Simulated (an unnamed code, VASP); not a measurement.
**Two plane-wave programs on Hf2ClO4**

INCAR

```
SYSTEM = Hf2ClO4
PREC     = Accurate       ! precision mode
ENCUT    = 520            ! plane-wave cutoff, eV
EDIFF    = 1E-6           ! SCF threshold, eV
ISMEAR   = 0              ! smearing method
SIGMA    = 0.05           ! smearing width, eV
LREAL    = .FALSE.        ! projectors in reciprocal space
LASPH    = .TRUE.         ! aspherical terms in the spheres
NELM     = 200            ! most SCF steps
ALGO     = Normal         ! electronic algorithm
ISIF     = 2              ! what is computed and relaxed
LWAVE    = .FALSE.        ! write WAVECAR
LCHARG   = .FALSE.        ! write CHGCAR
ISPIN    = 2              ! spin polarisation
MAGMOM   = 0 0 0 0 0 0 1  ! initial moments
LORBIT   = 11             ! projections on sites
LMAXMIX  = 4              ! l up to which the mixer works
LDIPOL   = .TRUE.       
IDIPOL   = 3            
DIPOL    = 0.5 0.5 0.320
GGA      = PE             ! functional
IVDW     = 12             ! dispersion correction
NBANDS   = 38             ! bands
GGA_COMPAT= .FALSE.      
NELMDL   = -8
```

KPOINTS

```
Automatic mesh
0
G
  9 9 1
  0 0 0
```

POSCAR

```
Hf2ClO4
1.0
    3.5874453701      0.0000000000      0.0000000000
   -1.7937226850      3.1068188252      0.0000000000
    0.0000000000      0.0000000000     21.4612281329
O Hf Cl
4 2 1
Direct
    0.0000000000      0.0000000000      0.1863826234
    0.3333333333      0.6666666667      0.2546251504
    0.6666666667      0.3333333333      0.3182215794
    0.0000000000      0.0000000000      0.3895969085
    0.6666666667      0.3333333333      0.2205038869
    0.3333333333      0.6666666667      0.3527665830
    0.1666666667      0.3333333333      0.5200647448
```

Input for the unnamed code:

```yaml
crystal:
  lattice:
    - [3.5874453701, 0.0, 0.0]
    - [-1.793722685, 3.1068188252, 0.0]
    - [0.0, 0.0, 21.4612281329]
  atoms:
    - { symbol: O, position: [0.0, 0.0, 0.1863826234] }
    - { symbol: Hf, position: [0.6666666667, 0.3333333333, 0.2205038869] }
    - { symbol: O, position: [0.3333333333, 0.6666666667, 0.2546251504] }
    - { symbol: O, position: [0.6666666667, 0.3333333333, 0.3182215794] }
    - { symbol: Hf, position: [0.3333333333, 0.6666666667, 0.352766583] }
    - { symbol: O, position: [0.0, 0.0, 0.3895969085] }
    - { symbol: Cl, position: [0.1666666667, 0.3333333333, 0.5200647448], spin: 1.0 }
basis:
  ecutwfc: 420
kpoints:
  mp_grid: { grid: [9, 9, 1] }
hamiltonian:
  xc: pbe
  pseudopotentials: { kind: paw, paw: { folder: soft_1 } }
  dispersion: d3bj
scf:
  occupations: { method: gaussian, width: 0.05 }
output:
  forces: true
  eigenvalues: true
  populations: true
  write_density: true
  write_potential: true
  elf: true
  volumetric_format: npy
magnetization:
  spin_polarized: true
efield:
  axis: 3
  dipole_correction: true
  ramp_width: 0.04
```

Alike in both runs: task single point; functional PBE; dispersion D3(BJ); k mesh 9 × 9 × 1; occupations gaussian, width 0.05 eV; collinear spin.

|  | VASP | unnamed code |
| --- | --- | --- |
| version | VASP 6.6.1 | unnamed code |
| potentials or method | VASP PAW PBE potentials, release 64 (O, Hf_pv, Cl) | scalar-relativistic, plane waves, PAW |
| plane-wave cutoff (eV) | 520 | 420 |
| valence electrons in the cell | 51 | 83 |

The unnamed code gave:

- gap on the k mesh at the Fermi level (eV): none
- rms of the force components (eV/Å): 0.236
- net moment per atom (μB): 0.14
- size of the moment on the site where the two differ most (μB): 0.83

**Question.** What did VASP give for the same quantities?

**Answer.** gap on the k mesh at the Fermi level (eV): none; rms of the force components (eV/Å): 0.231; net moment per atom (μB): 0.14; size of the moment on the site where the two differ most (μB): 0.70.

Site moments also hang on the region over which each program counts them. A gap of «none» marks a metal or a gap that the smearing closes. VASP's potentials hold 51 valence electrons a cell and the unnamed code's 83, so a difference there can come from the potentials and not from the codes. The unnamed code's warnings: stability check not made, xc potential rough in thin density.

Neither program's run includes spin-orbit coupling.

How long it took:

|  | unnamed code | VASP |
| --- | --- | --- |
| wall time | 136 s | not given |
| run on | 1 thread | 1 core |
| processor | Arm Neoverse V2 | virtual AMD Turin |
| launch command | `dft run input.yaml --threads 1 --pin off --max-ram 3072MiB --backend cpu --events-out ev --progress --plain --runs-dir out` | `mpirun -np 1 vasp_std > vasp.out` |

Each time is that of a single run on a host shared with other jobs, which can slow it. A run may also have computed things that aren't shown. The unnamed code was a development build.
